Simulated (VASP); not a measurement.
Input of a VASP 6.6.1 run:

The input INCAR:

```
PREC = Accurate ; ENCUT = 500
EDIFF = 1E-6 ; ISMEAR = -1
SIGMA = 0.15 ; LREAL = False
LASPH = True ; NELM = 120
ALGO = Normal ; ISIF = 2
LWAVE = False ; LCHARG = False
NBANDS = 14 ; GGA_COMPAT = False
```

The input KPOINTS:

```
Automatic mesh
0
Gamma
  16 16 16
```

File POSCAR:

```
Bi
1.0
   -1.9433519186      1.9433519186      1.9433519186
    1.9433519186     -1.9433519186      1.9433519186
    1.9433519186      1.9433519186     -1.9433519186
Bi
1
Direct
    0.0000000000      0.0000000000      0.0000000000
```

Potentials or basis: VASP PAW LDA potentials, release 64 (Bi_d).

Run with:

```bash
$ cat potpaw_LDA.64/Bi_d/POTCAR > POTCAR
$ mpirun -np 1 vasp_std > vasp.out
```

**Question.** Predict the pressure.

**Answer.** 0.1 GPa.

**Question.** Predict the band gap on the k mesh.

**Answer.** Zero (an odd number of electrons rules out a gap without spin polarisation).

Caveat: spin-orbit coupling is left out, which moves the levels of the heavy elements.

Time and hardware: the LDA single point behind this needed 34 s on one MPI rank of Intel Xeon 8481C. The host was shared, so the time is rough.
